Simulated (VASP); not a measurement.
Here is a VASP 6.6.1 calculation.

INCAR

```
SYSTEM = Ca2CoSi2O7
PREC = Accurate ; ENCUT = 520
EDIFF = 1E-8 ; ISMEAR = -1
SIGMA = 0.02 ; LREAL = Auto
LASPH = .TRUE. ; NELM = 150
ALGO = Normal ; ISIF = 2
LWAVE = .FALSE. ; LCHARG = .FALSE.
ISPIN = 2 ; MAGMOM = 3 3 0 0 0 0 0 0 0 0 0 0 0 0 0 0 0 0 0 0 0 0 0 0
LORBIT = 11 ; LMAXMIX = 4
LDAU = .TRUE. ; LDAUTYPE = 2
LDAUL = 2 -1 -1 -1 ; LDAUU = 3.3 0 0 0
LDAUJ = 0 0 0 0 ; LDAUPRINT = 1
GGA = PS ; LEFG = .TRUE.
NBANDS = 101 ; KPAR = 4
```

The input KPOINTS:

```
Automatic mesh
0
G
  3 3 4
  0 0 0
```

POSCAR

```
Ca2CoSi2O7
1.0
    7.8444000000      0.0000000000      0.0000000000
    0.0000000000      7.8444000000      0.0000000000
    0.0000000000      0.0000000000      5.0265000000
Co Ca Si O
2 4 4 14
Direct
    0.5000000000      0.5000000000      0.0000000000
    0.0000000000      0.0000000000      0.0000000000
    0.8310000000      0.3310000000      0.4940000000
    0.6690000000      0.8310000000      0.5060000000
    0.1690000000      0.6690000000      0.4940000000
    0.3310000000      0.1690000000      0.5060000000
    0.6391000000      0.1391000000      0.0617000000
    0.8609000000      0.6391000000      0.9383000000
    0.3609000000      0.8609000000      0.0617000000
    0.1391000000      0.3609000000      0.9383000000
    0.3104000000      0.4205000000      0.7864000000
    0.4205000000      0.6896000000      0.2136000000
    0.6896000000      0.5795000000      0.7864000000
    0.5795000000      0.3104000000      0.2136000000
    0.8104000000      0.0795000000      0.2136000000
    0.9205000000      0.8104000000      0.7864000000
    0.1896000000      0.9205000000      0.2136000000
    0.0795000000      0.1896000000      0.7864000000
    0.6399000000      0.1399000000      0.7446000000
    0.8601000000      0.6399000000      0.2554000000
    0.3601000000      0.8601000000      0.7446000000
    0.1399000000      0.3601000000      0.2554000000
    0.5000000000      0.0000000000      0.1770000000
    0.0000000000      0.5000000000      0.8230000000
```

Potentials or basis: VASP PAW PBE potentials, release 64 (Co, Ca_sv, Si, O).

Command:

```console
$ cat potpaw_PBE.64/Co/POTCAR potpaw_PBE.64/Ca_sv/POTCAR potpaw_PBE.64/Si/POTCAR potpaw_PBE.64/O/POTCAR > POTCAR
$ mpirun -np 4 vasp_std > vasp.out
```

Problem. Predict the net moment.

Solution. 6.00 μB per cell.

Problem. What does it give for the site moments?

Solution. Co +2.69; Ca +0.00; Si +0.00; O +0.04, +0.01, +0.00 (each value once) μB.

Stress tensor (GPa, compression positive):
```
1.54 0.00 0.00
0.00 1.54 0.00
0.00 0.00 1.62
```

Caveat: without QUAD_EFG the Cq values of the log hold for a quadrupole moment of 1 mb, not for the nuclei; the PAW data sets were made with another functional, which shifts forces and pressure a little. The state reached can hang on the start; a lower one may exist.

Timing: the VASP run behind this (24 atoms in its input) took 6.4 min of wall time on 4 MPI ranks of Intel Xeon 6975P-C (Granite Rapids). The host was shared with other jobs, which can slow a run.
